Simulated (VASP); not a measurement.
Runs of VASP 6.6.1 on SiC. The structure is that of space group Cmc2_1 (No. 36), or close to it. The cells are those of the table. 

```tsv
cell	gap on the mesh (eV)	pressure (GPa)	largest force (eV/Å)
a = 2.785, b = 3.020, c = 9.656 Å, angles 90.0, 90.0, 117.5°, 8 atoms	1.47	45.5	1.64
a = 3.558, b = 3.216, c = 10.602 Å, angles 90.0, 90.0, 123.6°, 8 atoms	0.80	-25.2	0.53
a = 2.630, b = 2.985, c = 10.365 Å, angles 90.0, 90.0, 116.1°, 8 atoms	0.17	47.6	3.17
a = 2.785, b = 3.020, c = 9.893 Å, angles 90.0, 90.0, 117.5°, 8 atoms	1.47	37.2	1.67
a = 2.630, b = 2.985, c = 10.129 Å, angles 90.0, 90.0, 116.1°, 8 atoms	0.40	54.7	3.23
a = 3.558, b = 3.216, c = 9.420 Å, angles 90.0, 90.0, 123.6°, 8 atoms	0.25	(a)	1.92
a = 3.403, b = 3.174, c = 9.656 Å, angles 90.0, 90.0, 122.4°, 8 atoms	0.80	-5.9	1.21
a = 3.558, b = 3.216, c = 10.838 Å, angles 90.0, 90.0, 123.6°, 8 atoms	(c)	(b)	0.49
```

Alike in all rows: task single point; level PBE; potentials or basis VASP PAW PBE potentials, release 64 (Si, C); no spin polarisation; k mesh 12 × 12 × 4; cutoff (eV) 600; smearing gaussian 0.05 eV.

Fill in the values left out.

(a) -5.1; (b) -27.2; (c) 0.88.

Caveats: forces of over 1 eV/Å act on the atoms, so gaps and moduli don't describe the material at rest (at least some runs); semilocal functionals underestimate gaps, and a narrow one can read as zero (at least some runs); the stress differs along the axes, from 15 to 81 GPa (at least some runs); the stress differs along the axes, from -46 to -8 GPa (at least some runs); the stress differs along the axes, from -7 to 130 GPa (at least some runs); the stress differs along the axes, from 13 to 78 GPa (at least some runs); the stress differs along the axes, from 8 to 135 GPa (at least some runs).

A k mesh can miss the band edges.

Cost: 8 timed runs behind this (PBE single point; inputs of 8 atoms) needed 4.7 to 8.5 min of wall time each (median 6.7 min), on one MPI rank of virtual AMD Turin. Launch command: `mpirun -np 1 vasp_std > vasp.out`. The hosts were shared with other jobs, which can slow a run.
